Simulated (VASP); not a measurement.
# ZrN (Fm-3m) in VASP: settings compared

The runs below take ZrN through single point, with LDA, PBE, BLYP, RPBE, r2SCAN.

Program: VASP 6.6.1. These are calculated values, not measurements. Logs are shortened: lines on timing, memory, paths and dates and some standing lists are left out, and cuts for length are marked.

## 1. The cell of the first run

The structure is cubic, space group Fm-3m (No. 225). Conventional cell: a = 4.600 Å, b = 4.600 Å, c = 4.600 Å, α = 90.00°, β = 90.00°, γ = 90.00°. Within 3.0 Å of Zr (site symmetry m-3m) lie 6 N at 2.30 Å. N (site symmetry m-3m) has 6 Zr at 2.30 Å within 3.0 Å.

## 2. Single point, LDA

INCAR reads:

```
ALGO = Normal
EDIFF = 1E-6
ENCUT = 600
GGA_COMPAT = F
ISIF = 2
ISMEAR = 1
LASPH = T
LCHARG = F
LREAL = F
LWAVE = F
NBANDS = 16
NELM = 120
PREC = Accurate
SIGMA = 0.05
```

KPOINTS reads:

```
k-points
0
Gamma
  11 11 11
```

POSCAR reads:

```
ZrN
1.0
    0.0000000000      2.3000000000      2.3000000000
    2.3000000000      0.0000000000      2.3000000000
    2.3000000000      2.3000000000      0.0000000000
Zr N
1 1
Direct
    0.5000000000      0.5000000000      0.5000000000
    0.0000000000      0.0000000000      0.0000000000
```

Potentials or basis: VASP PAW LDA potentials, release 64 (Zr_sv, N).

Command:

```sh
$ cat potpaw_LDA.64/Zr_sv/POTCAR potpaw_LDA.64/N/POTCAR > POTCAR
$ mpirun -np 1 vasp_std > vasp.out
```

OUTCAR:

```text
EDIFF = 1E-6
   ENCUT = 600
   ISIF = 2
   ISMEAR = 1
   LASPH = T
   LREAL = F
   NELM = 120
   PREC = Accurate

 ion  position               nearest neighbor table
   1  0.500  0.500  0.500-   2 2.30   2 2.30   2 2.30   2 2.30   2 2.30   2 2.30
   2  0.000  0.000  0.000-   1 2.30   1 2.30   1 2.30   1 2.30   1 2.30   1 2.30

  LATTYP: Found a face centered cubic cell.
 ALAT       =     4.6000000000

  Lattice vectors:

 A1 = (   0.0000000000,   2.3000000000,   2.3000000000)
 A2 = (   2.3000000000,   0.0000000000,   2.3000000000)
 A3 = (   2.3000000000,   2.3000000000,   0.0000000000)

Analysis of symmetry for initial positions (statically):
=====================================================================
 Subroutine PRICEL returns:
 Original cell was already a primitive cell.

 Routine SETGRP: Setting up the symmetry group for a
 face centered cubic supercell.

 Subroutine GETGRP returns: Found 48 space group operations
 (whereof 48 operations were pure point group operations)
 out of a pool of 48 trial point group operations.

The static configuration has the point symmetry O_h .

Analysis of symmetry for dynamics (positions and initial velocities):
=====================================================================
 Subroutine PRICEL returns:
 Original cell was already a primitive cell.

 Routine SETGRP: Setting up the symmetry group for a
 face centered cubic supercell.

 Subroutine GETGRP returns: Found 48 space group operations
 (whereof 48 operations were pure point group operations)
 out of a pool of 48 trial point group operations.

The dynamic configuration has the point symmetry O_h .

 Subroutine INISYM returns: Found 48 space group operations
 (whereof 48 operations are pure point group operations),
 and found     1 'primitive' translations

----------------------------------------------------------------------------------------

                                     Primitive cell

  volume of cell :      24.3340

  direct lattice vectors                    reciprocal lattice vectors
     0.000000000  2.300000000  2.300000000    -0.217391304  0.217391304  0.217391304
     2.300000000  0.000000000  2.300000000     0.217391304 -0.217391304  0.217391304
     2.300000000  2.300000000  0.000000000     0.217391304  0.217391304 -0.217391304

  length of vectors
     3.252691193  3.252691193  3.252691193     0.376532784  0.376532784  0.376532784

  position of ions in fractional coordinates (direct lattice)
     0.500000000  0.500000000  0.500000000
     0.000000000  0.000000000  0.000000000

  ion indices of the primitive-cell ions
   primitive index   ion index
                 1           1
                 2           2

----------------------------------------------------------------------------------------

 KPOINTS: k-points

Automatic generation of k-mesh.
 Grid dimensions read from file:
 generate k-points for:   11   11   11

 Generating k-lattice:

  Cartesian coordinates                     Fractional coordinates (reciprocal lattice)
    -0.019762846  0.019762846  0.019762846     0.090909091  0.000000000  0.000000000
     0.019762846 -0.019762846  0.019762846     0.000000000  0.090909091  0.000000000
     0.019762846  0.019762846 -0.019762846     0.000000000  0.000000000  0.090909091

  Length of vectors
     0.034230253  0.034230253  0.034230253

  Shift w.r.t. Gamma in fractional coordinates (k-lattice)
     0.000000000  0.000000000  0.000000000

 Subroutine IBZKPT returns following result:
 ===========================================

 Found     56 irreducible k-points:

 Following reciprocal coordinates:
            Coordinates               Weight
  0.000000  0.000000  0.000000      1.000000
  0.090909  0.000000  0.000000      8.000000
  0.181818  0.000000  0.000000      8.000000
  0.272727  0.000000  0.000000      8.000000
  0.363636  0.000000  0.000000      8.000000
  0.454545  0.000000  0.000000      8.000000
[... 16 lines left out ...]
 -0.272727  0.181818  0.000000     24.000000
 -0.181818  0.181818  0.000000     12.000000
 [... further k-points ...]
   k-points           NKPTS =     56   k-points in BZ     NKDIM =     56   number of bands    NBANDS=     16
   number of dos      NEDOS =    301   number of ions     NIONS =      2
   total plane-waves  NPLWV =  21952
   dimension x,y,z NGX =    28 NGY =   28 NGZ =   28
   dimension x,y,z NGXF=    56 NGYF=   56 NGZF=   56
   ions per type =               1   1
   NGX,Y,Z   is equivalent  to a cutoff of  14.31, 14.31, 14.31 a.u.
   NGXF,Y,Z  is equivalent  to a cutoff of  28.62, 28.62, 28.62 a.u.
 SYSTEM =  unknown system
   PREC   = accura    normal or accurate (medium, high low for compatibility)
   ISTART =      0    job   : 0-new  1-cont  2-samecut
   ICHARG =      2    charge: 1-file 2-atom 10-const
   ISPIN  =      1    spin polarized calculation?
   LNONCOLLINEAR =      F non collinear calculations
   LSORBIT =      F    spin-orbit coupling
   LASPH  =      T    aspherical Exc in radial PAW
   ENCUT  =  600.0 eV  44.10 Ry    6.64 a.u.   6.50  6.50  6.50*2*pi/ulx,y,z
   NELM   =    120;   NELMIN=  2; NELMDL= -5     # of ELM steps
   EDIFF  = 0.1E-05   stopping-criterion for ELM
   LREAL  =      F    real-space projection
   EDIFFG = 0.1E-04   stopping-criterion for IOM
   NSW    =      0    number of steps for IOM
   IBRION =     -1    ionic relax: 0-MD 1-quasi-New 2-CG
   NFREE  =      0    steps in history (QN), initial steepest desc. (CG)
   ISIF   =      2    stress and relaxation
   ISYM   =      2    0-nonsym 1-usesym 2-fastsym
   POTIM  = 0.5000    time-step for ionic-motion
   TEBEG  =    0.0;   TEEND  =   0.0 temperature during run
   PSTRESS=    0.0 pullay stress
   NELECT =      17.0000    total number of electrons
   NUPDOWN=      -1.0000    fix difference up-down
   EMIN   =  10.00;   EMAX   =-10.00  energy-range for DOS
   EFERMI =   0.00;   METHOD = LEGACY
   ISMEAR =     1;   SIGMA  =   0.05  broadening in eV -4-tet -1-fermi 0-gaus
   EFERMI_NEDOS =   21; number of points for ismear=-14 and -15
   IALGO  =     38    algorithm
   IMIX   =      4    mixing-type and parameters
     AMIX     =   0.40;   BMIX     =  1.00
     AMIX_MAG =   1.60;   BMIX_MAG =  1.00
  volume/ion in A,a.u.               =      12.17        82.11
  Fermi-wavevector in a.u.,A,eV,Ry     =   1.452624  2.745062 28.709889  2.110117
  Thomas-Fermi vector in A             =   2.569985
   LORBIT       =      0    0 simple, 1 ext, 2 COOP (PROOUT), +10 PAW based schemes
   GGA     = CA    functional components
   LHFCALC =     F    Hartree Fock is set to
   AEXX    =    0.0000 exact exchange contribution
   IVDW    =     0    specifies the selected vdW correction
   LEPSILON=     F    determine dielectric tensor
   LRPA    =     F    only Hartree local field effects (RPA)
 non-spin polarized calculation
 Methfessel and Paxton  Order N= 1 SIGMA  =   0.05
  energy-cutoff  :      600.00
  volume of cell :       24.33
 maximum number of plane-waves:       869
 NGX is ok and might be reduce to    28

 number of electron      17.0000000 magnetization

 Free energy of the ion-electron system (eV)
  ---------------------------------------------------
  ext. energy  EPLUGINS =         0.00000000
  ---------------------------------------------------
  free energy    TOTEN  =       -22.37060444 eV

  energy without entropy =      -22.37032610  energy(sigma->0) =      -22.37051166

 E-fermi :  11.5347     XC(G=0): -12.7296

 val. band max:       11.5117693343   @ k =  -0.3636   0.3636   0.0909
 cond. band min:      11.5516168723   @ k =  -0.0909   0.0909   0.0000
 fundamental gap:      0.0398475380
 Fermi energy:        11.5347097594

 k-point     1 :       0.0000    0.0000    0.0000
  band No.  band energies     occupation
      1     -37.6897      2.00000
      2     -15.4661      2.00000
      3     -15.4661      2.00000
      4     -15.4661      2.00000
      5      -4.3813      2.00000
      6       8.9895      2.00000
[... 8 lines left out ...]
     15      20.7823      0.00000
     16      34.0263      0.00000

 k-point     2 :       0.0909    0.0000    0.0000
  band No.  band energies     occupation
      1     -37.6788      2.00000
      2     -15.5667      2.00000
      3     -15.4736      2.00000
      4     -15.4736      2.00000
      5      -4.2142      2.00000
      6       8.3190      2.00000
[... 8 lines left out ...]
     15      21.3302      0.00000
     16      32.1947      0.00000

 k-point     3 :       0.1818    0.0000    0.0000
  band No.  band energies     occupation
      1     -37.6494      2.00000
      2     -15.8268      2.00000
      3     -15.4937      2.00000
      4     -15.4937      2.00000
      5      -3.7654      2.00000
      6       7.0254      2.00000
[... 8 lines left out ...]
     15      22.6806      0.00000
     16      29.8559      0.00000

 k-point     4 :       0.2727    0.0000    0.0000
  band No.  band energies     occupation
      1     -37.6105      2.00000
      2     -16.1480      2.00000
      3     -15.5199      2.00000
      4     -15.5199      2.00000
      5      -3.1651      2.00000
      6       5.7261      2.00000
[... 8 lines left out ...]
     15      23.8113      0.00000
     16      27.9054      0.00000

 k-point     5 :       0.3636    0.0000    0.0000
  band No.  band energies     occupation
      1     -37.5745      2.00000
      2     -16.4268      2.00000
      3     -15.5437      2.00000
      4     -15.5437      2.00000
      5      -2.5813      2.00000
      6       4.6792      2.00000
[... 8 lines left out ...]
     15      23.9704      0.00000
     16      25.5349      0.00000

 k-point     6 :       0.4545    0.0000    0.0000
  band No.  band energies     occupation
      1     -37.5529      2.00000
      2     -16.5860      2.00000
      3     -15.5577      2.00000
      4     -15.5577      2.00000
      5      -2.2060      2.00000
      6       4.0763      2.00000
[... 8 lines left out ...]
     15      23.9816      0.00000
     16      23.9816      0.00000

 k-point     7 :       0.0909    0.0909    0.0000
  band No.  band energies     occupation
      1     -37.6752      2.00000
      2     -15.5622      2.00000
      3     -15.4945      2.00000
      4     -15.4945      2.00000
      5      -4.1687      2.00000
      6       7.7785      2.00000
[... 8 lines left out ...]
     15      21.5083      0.00000
     16      31.9776      0.00000

 k-point     8 :       0.1818    0.0909    0.0000
  band No.  band energies     occupation
      1     -37.6520      2.00000
      2     -15.7537      2.00000
      3     -15.5259      2.00000
      4     -15.5072      2.00000
      5      -3.8441      2.00000
      6       6.8309      2.00000
[... 8 lines left out ...]
     15      22.6009      0.00000
     16      29.8618      0.00000

 k-point     9 :       0.2727    0.0909    0.0000
  band No.  band energies     occupation
      1     -37.6163      2.00000
      2     -16.0448      2.00000
      3     -15.5576      2.00000
      4     -15.5293      2.00000
      5      -3.3425      2.00000
      6       5.8799      2.00000
[... 8 lines left out ...]
     15      23.8608      0.00000
     16      27.8626      0.00000
[... 172 lines left out ...]
 k-point    19 :       0.3636    0.1818    0.0000
  band No.  band energies     occupation
      1     -37.5729      2.00000
      2     -16.2227      2.00000
      3     -15.6523      2.00000
      4     -15.6410      2.00000
      5      -3.1065      2.00000
      6       5.3670      2.00000
[... 8 lines left out ...]
     15      24.2808      0.00000
     16      26.1982      0.00000

 k-point    20 :       0.4545    0.1818    0.0000
  band No.  band energies     occupation
      1     -37.5455      2.00000
      2     -16.3988      2.00000
      3     -15.7148      2.00000
      4     -15.6448      2.00000
      5      -2.8018      2.00000
      6       5.0589      2.00000
[... 8 lines left out ...]
     15      23.3006      0.00000
     16      25.0206      0.00000

 k-point    21 :      -0.4545    0.1818    0.0000
  band No.  band energies     occupation
      1     -37.5333      2.00000
      2     -16.4713      2.00000
      3     -15.7722      2.00000
      4     -15.6238      2.00000
      5      -2.6080      2.00000
      6       4.7783      2.00000
[... 8 lines left out ...]
     15      23.0978      0.00000
     16      24.6251      0.00000

 k-point    22 :      -0.3636    0.1818    0.0000
  band No.  band energies     occupation
      1     -37.5404      2.00000
      2     -16.4267      2.00000
      3     -15.8001      2.00000
      4     -15.5843      2.00000
      5      -2.5925      2.00000
      6       4.7123      2.00000
[... 8 lines left out ...]
     15      23.4295      0.00000
     16      24.0805      0.00000

 k-point    23 :      -0.2727    0.1818    0.0000
  band No.  band energies     occupation
      1     -37.5645      2.00000
      2     -16.2883      2.00000
      3     -15.7778      2.00000
      4     -15.5387      2.00000
      5      -2.7817      2.00000
      6       4.9785      2.00000
[... 8 lines left out ...]
     15      23.9682      0.00000
     16      24.4548      0.00000

 k-point    24 :      -0.1818    0.1818    0.0000
  band No.  band energies     occupation
      1     -37.5976      2.00000
      2     -16.1111      2.00000
      3     -15.6950      2.00000
      4     -15.5014      2.00000
      5      -3.1229      2.00000
      6       5.5517      2.00000
[... 8 lines left out ...]
     15      24.3244      0.00000
     16      25.3604      0.00000

 [... further k-points ...]
[... 5 lines left out ...]
  --------------------------------------------------------------------------------------
  -------------------------------------------------------------------------------------
  Total       -1.8195208     -1.8195208     -1.8195208      0.0000000      0.0000000     -0.0000000
  in kB     -119.7992540   -119.7992540   -119.7992540      0.0000000      0.0000000     -0.0000000
  external PRESSURE =    -119.7992540 kB  Pullay stress =       0.0000000 kB

 VOLUME and BASIS-vectors are now :
 -----------------------------------------------------------------------------
  energy-cutoff  :      600.00
  volume of cell :       24.33
      direct lattice vectors                 reciprocal lattice vectors
     0.000000000  2.300000000  2.300000000    -0.217391304  0.217391304  0.217391304
     2.300000000  0.000000000  2.300000000     0.217391304 -0.217391304  0.217391304
     2.300000000  2.300000000  0.000000000     0.217391304  0.217391304 -0.217391304

 POSITION                                       TOTAL-FORCE (eV/Angst)
 -----------------------------------------------------------------------------------
      2.30000      2.30000      2.30000         0.000000     -0.000000     -0.000000
      0.00000      0.00000      0.00000        -0.000000      0.000000      0.000000
 -----------------------------------------------------------------------------------
    total drift:                                0.000000      0.000000      0.000000

  FREE ENERGIE OF THE ION-ELECTRON SYSTEM (eV)
  ---------------------------------------------------
  free  energy   TOTEN  =       -22.3706044409 eV

  energy  without entropy=      -22.3703260977  energy(sigma->0) =      -22.37051166
```

Wall time 17 s (1 thread of Intel Xeon 8259CL, shared host); peak memory 0.16 GiB.

Results:

| Item | Value |
| --- | --- |
| Free energy | -22.3706 eV |
| Pressure | -12.0 GPa |
| Band gap on the k mesh | zero (an odd number of electrons rules out a gap without spin polarisation) |

Levels at points of the mesh, in eV from the Fermi level:
| k point | band 5 | band 6 | band 7 | band 8 | band 9 | band 10 | band 11 | band 12 | band 13 | band 14 |
| --- | --- | --- | --- | --- | --- | --- | --- | --- | --- | --- |
| (0.00, 0.00, 0.00) | -15.92 | -2.55 | -2.55 | -2.55 | -0.36 | -0.36 | -0.36 | 1.60 | 1.60 | 2.96 |

Caveat: the cell stands under tension; an odd number of electrons without spin polarisation forces a metal; a magnetic or distorted state may lie lower.

## 3. Single point, PBE

INCAR reads:

```
SYSTEM = ZrN
ALGO = Normal
EDIFF = 1E-6
ENCUT = 600
GGA = PE
GGA_COMPAT = .FALSE.
ISIF = 2
ISMEAR = 1
LASPH = .TRUE.
LCHARG = .FALSE.
LREAL = .FALSE.
LWAVE = .FALSE.
NBANDS = 16
NELM = 120
PREC = Accurate
SIGMA = 0.05
```

KPOINTS reads:

```
k-points
0
G
  11 11 11
  0 0 0
```

POSCAR is that of step 2.

Potentials or basis: VASP PAW PBE potentials, release 64 (Zr_sv, N).

Command:

```sh
$ cat potpaw_PBE.64/Zr_sv/POTCAR potpaw_PBE.64/N/POTCAR > POTCAR
$ mpirun -np 1 vasp_std > vasp.out
```

It took 23 s on 1 thread of Intel Xeon 8259CL, shared host; peak memory 0.17 GiB.

It converged, with:

```yaml
Free_energy: -20.3658 eV
Pressure: -0.7 GPa
Band_gap_on_the_k_mesh: zero (an odd number of electrons rules out a gap without spin polarisation)
```

Levels at points of the mesh, in eV from the Fermi level:
```tsv
k point	band 5	band 6	band 7	band 8	band 9	band 10	band 11	band 12	band 13	band 14
(0.00, 0.00, 0.00)	-16.17	-2.59	-2.59	-2.59	-0.34	-0.34	-0.34	1.62	1.62	2.84
```

Caveat: an odd number of electrons without spin polarisation forces a metal; a magnetic or distorted state may lie lower.

(Part 1 of 2 ends here.)

The gap in the log of VASP goes by the Fermi energy; the results here count the filled bands.